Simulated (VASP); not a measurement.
Set up this calculation in VASP 6.6.1, as the native input.

```yaml
Task: single point
Functional: LDA
Potentials_or_basis: VASP PAW LDA potentials, release 64 (Ba_sv, Ti_sv, O)
Cutoff: 600 eV
k_mesh: 9 × 9 × 9
Occupations: gaussian, width 0.02 eV
Spin: no spin polarisation
Dipole_correction: no
Further_INCAR_settings: ALGO = Normal; EDIFF = 1e-06; NBANDS = 28
```

The structure of BaTiO3 lies in POSCAR:

```
BaTiO3
1.0
    2.7878135229      1.6095448879      2.2803108366
   -2.7878135229      1.6095448879      2.2803108366
    0.0000000000     -3.2190897758      2.2803108365
Ba Ti O
1 1 3
Direct
   -0.0008969452     -0.0008969452     -0.0008969452
    0.4904093338      0.4904093338      0.4904093338
    0.5084767364      0.5084767364      0.0127341387
    0.0127341387      0.5084767364      0.5084767364
    0.5084767364      0.0127341387      0.5084767364
```

One way to write it, as run:

INCAR

```
SYSTEM = BaTiO3
PREC = Accurate
ENCUT = 600
EDIFF = 1E-6
ISMEAR = 0
SIGMA = 0.02
LREAL = .False.
LASPH = .True.
NELM = 120
ALGO = Normal
ISIF = 2
LWAVE = .False.
LCHARG = .False.
GGA = CA
NBANDS = 28
GGA_COMPAT = .False.
```

KPOINTS

```
regular mesh
0
Gamma
  9 9 9
  0 0 0
```

Potentials or basis: VASP PAW LDA potentials, release 64 (Ba_sv, Ti_sv, O).

The run is started by

```bash
$ cat potpaw_LDA.64/Ba_sv/POTCAR potpaw_LDA.64/Ti_sv/POTCAR potpaw_LDA.64/O/POTCAR > POTCAR
$ mpirun -np 1 vasp_std > vasp.out
```

Results of the run:

```
Pressure               : 2.3 GPa
Largest force          : 0.085 eV/Å
Band gap on the k mesh : 2.12 eV (least direct gap 2.32 eV)
```

Caveat: spin-orbit coupling is left out, which moves the levels of the heavy elements.

Wall time 3.9 min on 1 thread of Oxide Virtual Turin-like Processor (shared host), peak memory 0.25 GiB.
